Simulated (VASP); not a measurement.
HfRu, 2 atoms in the cell. It takes space group P4/mmm (No. 123, tetragonal). Conventional cell: a = 3.193 Å, b = 3.193 Å, c = 3.225 Å, α = 90.00°, β = 90.00°, γ = 90.00°. Within 3.7 Å of Hf (site symmetry 4/mmm) lie 8 Ru at 2.77 Å and 6 Hf at 3.19 to 3.23 Å. Within 3.7 Å of Ru (site symmetry 4/mmm) lie 8 Hf at 2.77 Å and 6 Ru at 3.19 to 3.23 Å.  This cell differs from its parent crystal: equal xx and yy strain of -1 %.

```yaml
Program: VASP 6.6.1
Task: electric field gradients
Functional: PBEsol
Potentials_or_basis: VASP PAW PBE potentials, release 64 (Hf_pv, Ru_pv)
Cutoff: 520 eV
k_mesh: 11 × 11 × 11
Occupations: fermi-dirac, width 0.08 eV
Spin: no spin polarisation
Dipole_correction: no
Further_INCAR_settings: ALGO = Normal; EDIFF = 1e-08; NBANDS = 19
```

Potentials or basis: VASP PAW PBE potentials, release 64 (Hf_pv, Ru_pv).

Run with:

```console
$ cat potpaw_PBE.64/Hf_pv/POTCAR potpaw_PBE.64/Ru_pv/POTCAR > POTCAR
$ mpirun -np 1 vasp_std > vasp.out
```

Hardware: 1 thread of Intel Xeon 8481C (shared host).

Problem. Estimate the wall time of this run.

Solution. It took 21 s on 1 thread of Intel Xeon 8481C, with other jobs on the host, peak memory 0.2 GiB. Counts: scf iterations 16, k points 126.
